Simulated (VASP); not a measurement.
# NaBI4 (P1) in VASP: single point with PBE

Aim: the single point of NaBI4 with PBE.

Program: VASP 6.6.1. These are calculated values, not measurements. Logs are shortened: lines on timing, memory, paths and dates and some standing lists are left out, and cuts for length are marked.

**1. The cell of the first run**

The typed cell holds 12 atoms: a = 7.106 Å, b = 7.119 Å, c = 11.991 Å, α = 83.72°, β = 82.45°, γ = 64.93°.

**2. Single point, PBE**

Input file INCAR:

```
SYSTEM = NaBI4
  PREC = Accurate
  ENCUT = 520
  EDIFF = 1E-6
  ISMEAR = 0
  SIGMA = 0.1
  LREAL = .False.
  LASPH = .True.
  NELM = 80
  ALGO = Normal
  ISIF = 2
  LWAVE = .False.
  LCHARG = .True.
  GGA = PE
  LELF = .True.
  LVHAR = .True.
  NBANDS = 50
```

Input file KPOINTS:

```
regular mesh
0
Gamma
  4 4 2
  0 0 0
```

Input file POSCAR:

```
NaBI4
1.0
    7.1061395363      0.0000000000      0.0000000000
    3.0162809894      6.4481732582      0.0000000000
    1.5757019165      0.7113327894     11.8659858494
Na B I
2 2 8
Direct
    0.0203210332      0.0129362075      0.0584403371
    0.4665670589      0.4912554866      0.4448800337
    0.4766670068      0.4612216930      0.0191195559
    0.0236641370      0.0403934705      0.4802216583
    0.2155959905      0.8468224126      0.6208299119
    0.5827570263      0.2896478533      0.1871539670
    0.6829322722      0.2572256703      0.8805155364
    0.2105876856      0.9207021743      0.3135123876
    0.1387757062      0.5269127919      0.0107797231
    0.7180785865      0.0075825011      0.4981459035
    0.5086726446      0.7662791543      0.9993414478
    0.9553808523      0.3790205845      0.4870595375
```

Potentials or basis: VASP PAW PBE potentials, release 64 (Na_pv, B, I).

On the command line:

```console
$ cat potpaw_PBE.64/Na_pv/POTCAR potpaw_PBE.64/B/POTCAR potpaw_PBE.64/I/POTCAR > POTCAR
$ mpirun -np 1 vasp_std > vasp.out
```

OUTCAR:

```text
SYSTEM = NaBI4
   PREC = Accurate
   ENCUT = 520
   EDIFF = 1E-6
   ISMEAR = 0
   LREAL = .False.
   LASPH = .True.
   NELM = 80
   ISIF = 2
   GGA = PE

 ion  position               nearest neighbor table
   1  0.020  0.013  0.058-  11 3.18
   2  0.467  0.491  0.445-  10 3.17
   3  0.477  0.461  0.019-   9 2.26   7 2.26  11 2.26   6 2.28
   4  0.024  0.040  0.480-  12 2.26   5 2.26  10 2.26   8 2.28
   5  0.216  0.847  0.621-   4 2.26
   6  0.583  0.290  0.187-   3 2.28
   7  0.683  0.257  0.881-   3 2.26
   8  0.211  0.921  0.314-   4 2.28
   9  0.139  0.527  0.011-   3 2.26
  10  0.718  0.008  0.498-   4 2.26   2 3.17
  11  0.509  0.766  0.999-   3 2.26   1 3.18
  12  0.955  0.379  0.487-   4 2.26

  Warning from LATTYP: Got some problem with cell dimensions!
  Tried to take original basis but could not verify dimensions!
  LATTYP: Found a triclinic cell.
 ALAT       =     7.1061395363
 B/A-ratio  =     2.5826834953
 C/A-ratio  =     1.0017774319
 COS(alpha) =     0.0117175119
 COS(beta)  =     0.4237081544
 COS(gamma) =     0.6958951191

  Lattice vectors:

 A1 = (  -7.1061395363,   0.0000000000,   0.0000000000)
 A2 = ( -12.7716999997,   5.7368404688, -11.8659858494)
 A3 = (  -3.0162809894,  -6.4481732582,   0.0000000000)

Analysis of symmetry for initial positions (statically):
=====================================================================
 Subroutine PRICEL returns:
 Original cell was already a primitive cell.

 Routine SETGRP: Setting up the symmetry group for a
 triclinic supercell.

 Subroutine GETGRP returns: Found  1 space group operations
 (whereof  1 operations were pure point group operations)
 out of a pool of  2 trial point group operations.

The static configuration has the point symmetry C_1 .

Analysis of symmetry for dynamics (positions and initial velocities):
=====================================================================
 Subroutine PRICEL returns:
 Original cell was already a primitive cell.

 Routine SETGRP: Setting up the symmetry group for a
 triclinic supercell.

 Subroutine GETGRP returns: Found  1 space group operations
 (whereof  1 operations were pure point group operations)
 out of a pool of  2 trial point group operations.

The dynamic configuration has the point symmetry C_1 .

 Subroutine INISYM returns: Found  1 space group operations
 (whereof  1 operations are pure point group operations),
 and found     1 'primitive' translations

----------------------------------------------------------------------------------------

                                     Primitive cell

  volume of cell :     543.7187

  direct lattice vectors                    reciprocal lattice vectors
     7.106139536  0.000000000  0.000000000     0.140723384 -0.065826591 -0.014740747
     3.016280989  6.448173258  0.000000000     0.000000000  0.155082682 -0.009296775
     1.575701916  0.711332789 11.865985849     0.000000000  0.000000000  0.084274498

  length of vectors
     7.106139536  7.118770215 11.991265615     0.156056081  0.155361090  0.084274498

  position of ions in fractional coordinates (direct lattice)
     0.020321033  0.012936207  0.058440337
     0.466567059  0.491255487  0.444880034
     0.476667007  0.461221693  0.019119556
     0.023664137  0.040393470  0.480221658
     0.215595990  0.846822413  0.620829912
     0.582757026  0.289647853  0.187153967
     0.682932272  0.257225670  0.880515536
     0.210587686  0.920702174  0.313512388
     0.138775706  0.526912792  0.010779723
     0.718078586  0.007582501  0.498145904
     0.508672645  0.766279154  0.999341448
     0.955380852  0.379020584  0.487059538

  ion indices of the primitive-cell ions
   primitive index   ion index
                 1           1
                 2           2
                 3           3
                 4           4
                 5           5
                 6           6
                 7           7
                 8           8
                 9           9
                10          10
                11          11
                12          12

----------------------------------------------------------------------------------------

 KPOINTS: regular mesh

Automatic generation of k-mesh.
 Grid dimensions read from file:
 generate k-points for:    4    4    2

 Generating k-lattice:

  Cartesian coordinates                     Fractional coordinates (reciprocal lattice)
     0.035180846 -0.016456648 -0.003685187     0.250000000 -0.000000000  0.000000000
     0.000000000  0.038770670 -0.002324194     0.000000000  0.250000000  0.000000000
     0.000000000  0.000000000  0.042137249     0.000000000  0.000000000  0.500000000

  Length of vectors
     0.039014020  0.038840272  0.042137249

  Shift w.r.t. Gamma in fractional coordinates (k-lattice)
     0.000000000  0.000000000  0.000000000

 Subroutine IBZKPT returns following result:
 ===========================================

 Found     20 irreducible k-points:

 Following reciprocal coordinates:
            Coordinates               Weight
  0.000000  0.000000  0.000000      1.000000
  0.250000  0.000000  0.000000      2.000000
  0.500000  0.000000  0.000000      1.000000
  0.000000  0.250000 -0.000000      2.000000
  0.250000  0.250000 -0.000000      2.000000
  0.500000  0.250000 -0.000000      2.000000
[... 12 lines left out ...]
  0.250000  0.500000  0.500000      2.000000
  0.500000  0.500000  0.500000      1.000000
   k-points           NKPTS =     20   k-points in BZ     NKDIM =     20   number of bands    NBANDS=     50
   number of dos      NEDOS =    301   number of ions     NIONS =     12
   total plane-waves  NPLWV = 262440
   dimension x,y,z NGX =    54 NGY =   54 NGZ =   90
   dimension x,y,z NGXF=   108 NGYF=  108 NGZF=  180
   ions per type =               2   2   8
   NGX,Y,Z   is equivalent  to a cutoff of  12.63, 12.61, 12.48 a.u.
   NGXF,Y,Z  is equivalent  to a cutoff of  25.27, 25.22, 24.96 a.u.
 SYSTEM =  NaBI4
   PREC   = accura    normal or accurate (medium, high low for compatibility)
   ISTART =      0    job   : 0-new  1-cont  2-samecut
   ICHARG =      2    charge: 1-file 2-atom 10-const
   ISPIN  =      1    spin polarized calculation?
   LNONCOLLINEAR =      F non collinear calculations
   LSORBIT =      F    spin-orbit coupling
   LASPH  =      T    aspherical Exc in radial PAW
   ENCUT  =  520.0 eV  38.22 Ry    6.18 a.u.  13.21 13.24 22.30*2*pi/ulx,y,z
   NELM   =     80;   NELMIN=  2; NELMDL= -5     # of ELM steps
   EDIFF  = 0.1E-05   stopping-criterion for ELM
   LREAL  =      F    real-space projection
   EDIFFG = 0.1E-04   stopping-criterion for IOM
   NSW    =      0    number of steps for IOM
   IBRION =     -1    ionic relax: 0-MD 1-quasi-New 2-CG
   NFREE  =      0    steps in history (QN), initial steepest desc. (CG)
   ISIF   =      2    stress and relaxation
   ISYM   =      2    0-nonsym 1-usesym 2-fastsym
   POTIM  = 0.5000    time-step for ionic-motion
   TEBEG  =    0.0;   TEEND  =   0.0 temperature during run
   PSTRESS=    0.0 pullay stress
   NELECT =      76.0000    total number of electrons
   NUPDOWN=      -1.0000    fix difference up-down
   EMIN   =  10.00;   EMAX   =-10.00  energy-range for DOS
   EFERMI =   0.00;   METHOD = LEGACY
   ISMEAR =     0;   SIGMA  =   0.10  broadening in eV -4-tet -1-fermi 0-gaus
   EFERMI_NEDOS =   21; number of points for ismear=-14 and -15
   IALGO  =     38    algorithm
   IMIX   =      4    mixing-type and parameters
     AMIX     =   0.40;   BMIX     =  1.00
     AMIX_MAG =   1.60;   BMIX_MAG =  1.00
  volume/ion in A,a.u.               =      45.31       305.77
  Fermi-wavevector in a.u.,A,eV,Ry     =   0.849613  1.605536  9.821266  0.721843
  Thomas-Fermi vector in A             =   1.965461
   LORBIT       =      0    0 simple, 1 ext, 2 COOP (PROOUT), +10 PAW based schemes
   GGA     = PE    functional components
   LHFCALC =     F    Hartree Fock is set to
   AEXX    =    0.0000 exact exchange contribution
   IVDW    =     0    specifies the selected vdW correction
   LEPSILON=     F    determine dielectric tensor
   LRPA    =     F    only Hartree local field effects (RPA)
 non-spin polarized calculation
 Gauss-broadening in eV      SIGMA  =   0.10
  energy-cutoff  :      520.00
  volume of cell :      543.72
 maximum number of plane-waves:     14662
 NGX is ok and might be reduce to    54

 number of electron      76.0000006 magnetization

 Free energy of the ion-electron system (eV)
  ---------------------------------------------------
  ext. energy  EPLUGINS =         0.00000000
  ---------------------------------------------------
  free energy    TOTEN  =       -33.52930564 eV

  energy without entropy =      -33.52930564  energy(sigma->0) =      -33.52930564

 E-fermi :   0.3962     XC(G=0):  -6.6477

 val. band max:       -0.1235147388   @ k =   0.5000   0.5000  -0.0000
 cond. band min:       2.9423678287   @ k =   0.5000   0.5000  -0.0000
 fundamental gap:      3.0658825675
 Fermi energy:         0.3962446335

 k-point     1 :       0.0000    0.0000    0.0000
  band No.  band energies     occupation
      1     -23.1844      2.00000
      2     -23.1732      2.00000
      3     -23.1627      2.00000
      4     -23.1536      2.00000
      5     -23.1417      2.00000
      6     -23.1318      2.00000
[... 42 lines left out ...]
     49       6.0266      0.00000
     50       6.2345      0.00000

 k-point     2 :       0.2500    0.0000    0.0000
  band No.  band energies     occupation
      1     -23.1844      2.00000
      2     -23.1732      2.00000
      3     -23.1628      2.00000
      4     -23.1536      2.00000
      5     -23.1417      2.00000
      6     -23.1318      2.00000
[... 946 lines left out ...]
 k-point    20 :       0.5000    0.5000    0.5000
  band No.  band energies     occupation
      1     -23.1844      2.00000
      2     -23.1732      2.00000
      3     -23.1627      2.00000
      4     -23.1536      2.00000
      5     -23.1417      2.00000
      6     -23.1318      2.00000
[... 42 lines left out ...]
     49       6.0264      0.00000
     50       6.1413      0.00000

------------------------ aborting loop because EDIFF is reached ----------------------------------------

  FORCE on cell =-STRESS in cart. coord.  units (eV):
  Direction    XX          YY          ZZ          XY          YZ          ZX
  --------------------------------------------------------------------------------------
  -------------------------------------------------------------------------------------
  Total        0.0299878     -0.0091070     -0.1921733      0.0432636     -0.0104583      0.0247033
  in kB        0.0883650     -0.0268358     -0.5662776      0.1274851     -0.0308174      0.0727932
  external PRESSURE =      -0.1682494 kB  Pullay stress =       0.0000000 kB

 VOLUME and BASIS-vectors are now :
 -----------------------------------------------------------------------------
  energy-cutoff  :      520.00
  volume of cell :      543.72
      direct lattice vectors                 reciprocal lattice vectors
     7.106139536  0.000000000  0.000000000     0.140723384 -0.065826591 -0.014740747
     3.016280989  6.448173258  0.000000000     0.000000000  0.155082682 -0.009296775
     1.575701916  0.711332789 11.865985849     0.000000000  0.000000000  0.084274498

 POSITION                                       TOTAL-FORCE (eV/Angst)
 -----------------------------------------------------------------------------------
      0.27551      0.12499      0.69345        -0.001844     -0.002210     -0.003321
      5.49825      3.48416      5.27894         0.004821     -0.000764      0.000858
      4.80856      2.98764      0.22687         0.005556      0.006040     -0.024533
      1.04668      0.60206      5.69830        -0.008462     -0.000320      0.016562
      5.06455      5.90207      7.36676         0.008099      0.004041     -0.021641
      5.30971      2.00083      2.22077         0.012286     -0.014883     -0.009153
      7.01631      2.28498     10.44818        -0.010880      0.002841      0.019722
      4.76756      6.15986      3.72013         0.007071     -0.010624      0.014224
      2.59246      3.40529      0.12791        -0.009709     -0.005277      0.001705
      5.91057      0.40324      5.91099        -0.012920      0.006892      0.010372
      7.50068      5.65197     11.85817         0.000139      0.010922     -0.004338
      8.69976      2.79045      5.77944         0.005843      0.003342     -0.000456
 -----------------------------------------------------------------------------------
    total drift:                                0.000589     -0.000483      0.000022

  FREE ENERGIE OF THE ION-ELECTRON SYSTEM (eV)
  ---------------------------------------------------
  free  energy   TOTEN  =       -33.5293056398 eV

  energy  without entropy=      -33.5293056398  energy(sigma->0) =      -33.52930564
```

Run time: 21 min. Hardware: 1 thread of Intel Xeon 8481C, shared host; peak memory 0.8 GiB.

Results:

```
Free energy            : -33.5293 eV
Pressure               : 0.0 GPa
Largest force          : 0.026 eV/Å
Band gap on the k mesh : 3.07 eV
```

Forces on the atoms (eV/Å):
```
Na  -0.002 -0.002 -0.003
Na   0.005 -0.001  0.001
B    0.006  0.006 -0.025
B   -0.008  0.000  0.017
I    0.008  0.004 -0.022
I    0.012 -0.015 -0.009
I   -0.011  0.003  0.020
I    0.007 -0.011  0.014
I   -0.010 -0.005  0.002
I   -0.013  0.007  0.010
I    0.000  0.011 -0.004
I    0.006  0.003  0.000
```

Levels at points of the mesh, in eV from the valence-band top:
| k point | band 36 | band 37 | band 38 | band 39 | band 40 | band 41 |
| --- | --- | --- | --- | --- | --- | --- |
| (0.00, 0.00, 0.00) | -0.23 | -0.17 | -0.10 | 3.58 | 3.72 | 4.37 |
| (0.50, 0.00, 0.00) | -0.23 | -0.18 | -0.03 | 3.50 | 3.59 | 4.40 |
| (0.00, 0.50, 0.00) | -0.22 | -0.21 | -0.03 | 3.53 | 3.57 | 4.37 |
| (0.50, 0.50, 0.00) | -0.11 | -0.07 | 0.00 | 3.07 | 3.57 | 4.44 |
| (0.00, 0.00, 0.50) | -0.22 | -0.20 | -0.11 | 3.74 | 3.84 | 4.35 |
| (0.50, 0.00, 0.50) | -0.22 | -0.17 | -0.04 | 3.56 | 3.64 | 4.43 |
| (0.00, 0.50, 0.50) | -0.24 | -0.17 | -0.03 | 3.58 | 3.62 | 4.39 |
| (0.50, 0.50, 0.50) | -0.14 | -0.05 | -0.04 | 3.24 | 3.39 | 4.63 |

Caveat: spin-orbit coupling is left out, which moves the levels of the heavy elements. A k mesh can miss the band edges.
